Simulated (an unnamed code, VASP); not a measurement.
**WSe2: VASP beside the unnamed code**

```
CELL_PARAMETERS angstrom
3.27025 0.00000 0.00000
-1.63513 2.91709 0.00000
0.00000 0.00000 16.66122
ATOMIC_POSITIONS crystal
W 0.00000 0.00000 0.00000
Se 0.33333 0.66667 0.10040
Se 0.33333 0.66667 0.89960
```

Change from the starting cell: strain +0.0300 x Voigt [0, 1, 0, 0, 0, 0], atoms carried along.

Alike in both runs: task single point; functional PBEsol; k mesh 12 × 12 × 2; occupations gaussian, width 0.05 eV; no spin polarisation.

```csv
,VASP,unnamed code
version,VASP 6.6.1,unnamed code
potentials or method,"VASP PAW PBE potentials, release 64 (W_sv, Se)","scalar-relativistic, plane waves, PAW"
plane-wave cutoff (eV),520,420
valence electrons in the cell,26,46
```

```tsv
	VASP	unnamed code	unnamed code less VASP
gap on the k mesh at the Fermi level (eV)	1.53	1.53	+0.003
least direct gap on the mesh (eV)	1.53	1.53	+0.003
rms of the force components (eV/Å)	0.144	0.166	+0.0221
```

VASP's potentials were made for PBE, not for PBEsol. Atom by atom the forces differ by 0.026 eV/Å (rms over components). With one functional, cell and mesh, what is left measures potentials, basis and numerics. VASP's potentials hold 26 valence electrons a cell and the unnamed code's 46, so a difference there can come from the potentials and not from the codes.

Neither program's run includes spin-orbit coupling.

Cost of the runs:

|  | VASP | unnamed code |
| --- | --- | --- |
| wall time | not given | 47 s |
| run on | 1 core | 1 thread |
| processor | AMD EPYC 9R45 (Zen 5) | Intel Xeon at 2.5 GHz (Skylake/Cascade Lake) |
| launch command | `mpirun -np 1 vasp_std > vasp.out` | `dft run input.yaml --threads 1 --pin off --max-ram 2560MiB --backend cpu --events-out ev --progress --plain --runs-dir out` |

Each time is that of a single run on a host shared with other jobs, which can slow it. A time includes anything else that the run computed. The unnamed code was a development build. These times show the scale of the cost.
